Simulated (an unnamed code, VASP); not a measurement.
Mg2Ge in VASP and in the unnamed code

```
CELL_PARAMETERS angstrom
0.00000 3.18311 3.18311
3.18311 0.00000 3.18311
3.18311 3.18311 0.00000
ATOMIC_POSITIONS crystal
Mg 0.75000 0.75000 0.75000
Mg 0.25000 0.25000 0.25000
Ge 0.00000 0.00000 0.00000
```

Alike in both runs: task single point; functional HSE06; k mesh 6 × 6 × 6; occupations fermi-dirac, width 0.02 eV; no spin polarisation.

|  | VASP | unnamed code |
| --- | --- | --- |
| version | VASP 6.6.1 | unnamed code |
| potentials or method | VASP PAW PBE potentials, release 64 (Mg, Ge_d) | plane waves, PAW |
| plane-wave cutoff (eV) | 520 | 420 |
| valence electrons in the cell | 18 | 34 |

VASP gave:

- pressure (GPa): 0.3

What did the unnamed code give for the same quantities?

Pressure (GPa): 0.4.

VASP's potentials hold 18 valence electrons a cell and the unnamed code's 34, so a difference there can come from the potentials and not from the codes. The unnamed code's warnings: stress exchange threshold loose, stress scf threshold loose.

Run times:

|  | VASP | unnamed code |
| --- | --- | --- |
| wall time | not given | 51 s |
| run on | 1 core | 2 threads |
| processor | Intel Xeon Platinum 8259CL (Skylake/Cascade Lake) | Intel Xeon 6975P-C (Granite Rapids) |
| launch command | `mpirun -np 1 vasp_std > vasp.out` | `dft run input.yaml --threads 2 --pin off --max-ram 2211MiB --backend cpu --events-out ev --progress --plain --runs-dir out` |

Each time is that of a single run on a host shared with other jobs, which can slow it. A run may also have computed things that aren't shown. The unnamed code was a development build.
